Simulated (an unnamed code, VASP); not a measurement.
**HfSiO4 in VASP and in the unnamed code**

File INCAR:

```
PREC = Accurate
ENCUT = 520
EDIFF = 1E-6
ISMEAR = 0
SIGMA = 0.1
LREAL = F
LASPH = T
NELM = 60
ALGO = Normal
ISIF = 2
LWAVE = F
LCHARG = F
GGA = PE
NBANDS = 28
```

The input KPOINTS:

```
Automatic mesh
0
Gamma
  6 6 4
```

The input POSCAR:

```
HfSiO4
1.0
    3.3098542200      0.0000000000      0.0000000000
    0.0000000000      3.3098542200      0.0000000000
    0.0000000000      0.0000000000      5.7400321100
Hf Si O
1 1 4
Direct
    0.5000000000      0.5000000000      0.5000000000
    0.0000000000      0.0000000000      0.0000000000
    0.0000000000      0.0000000000      0.7185918700
    0.0000000000      0.0000000000      0.2814081300
    0.5000000000      0.0000000000      0.0000000000
    0.0000000000      0.5000000000      0.0000000000
```

Input for the unnamed code:

```yaml
crystal:
  lattice:
    - [3.30985422, 0.0, 0.0]
    - [0.0, 3.30985422, 0.0]
    - [0.0, 0.0, 5.74003211]
  atoms:
    - { symbol: Hf, position: [0.5, 0.5, 0.5] }
    - { symbol: Si, position: [0.0, 0.0, 0.0] }
    - { symbol: O, position: [0.0, 0.0, 0.71859187] }
    - { symbol: O, position: [0.0, 0.0, 0.28140813] }
    - { symbol: O, position: [0.5, 0.0, 0.0] }
    - { symbol: O, position: [0.0, 0.5, 0.0] }
basis:
  ecutwfc: 420
kpoints:
  mp_grid: { grid: [6, 6, 4] }
hamiltonian:
  xc: pbe
scf:
  occupations: { method: gaussian, width: 0.1 }
  lower_state_search: "off"
output:
  forces: true
  stress: true
  eigenvalues: true
```

Change from the starting cell: species swapped into the AlTlF4 type (P4/mmm, No. 123).

Alike in both runs: task single point; functional PBE; k mesh 6 × 6 × 4; occupations gaussian, width 0.1 eV; no spin polarisation.

```csv
,VASP,unnamed code
version,VASP 6.6.1,unnamed code
potentials or method,"VASP PAW PBE potentials, release 64 (Hf_pv, Si, O)","scalar-relativistic, plane waves, PAW"
plane-wave cutoff (eV),520,420
valence electrons in the cell,38,54
```

```csv
,VASP,unnamed code,unnamed code less VASP
gap on the k mesh at the Fermi level (eV),none,none,-
pressure (GPa),10.0,10.4,+0.40
"traceless stress, the component that is largest in VASP (GPa)",24.62,24.12,-0.496
rms of the force components (eV/Å),2.909,2.875,-0.0340
```

Atom by atom the forces differ by 0.034 eV/Å (rms over components). A gap of «none» marks a metal or a gap that the smearing closes. VASP's potentials hold 38 valence electrons a cell and the unnamed code's 54, so a difference there can come from the potentials and not from the codes.

Neither program's run includes spin-orbit coupling.

Time and hardware:

|  | VASP | unnamed code |
| --- | --- | --- |
| wall time | not given | 4.8 s |
| run on | 1 core | 1 thread |
| processor | AMD EPYC 9R45 (Zen 5) | Intel Xeon Platinum 8259CL (Skylake/Cascade Lake) |
| launch command | `mpirun -np 1 vasp_std > vasp.out` | `dft run input.yaml --threads 1 --pin off --max-ram 2560MiB --backend cpu --events-out ev --progress --plain --runs-dir out` |

Each run was timed once on a host shared with other jobs, which can slow it. A time includes anything else that the run computed. The unnamed code was a development build.
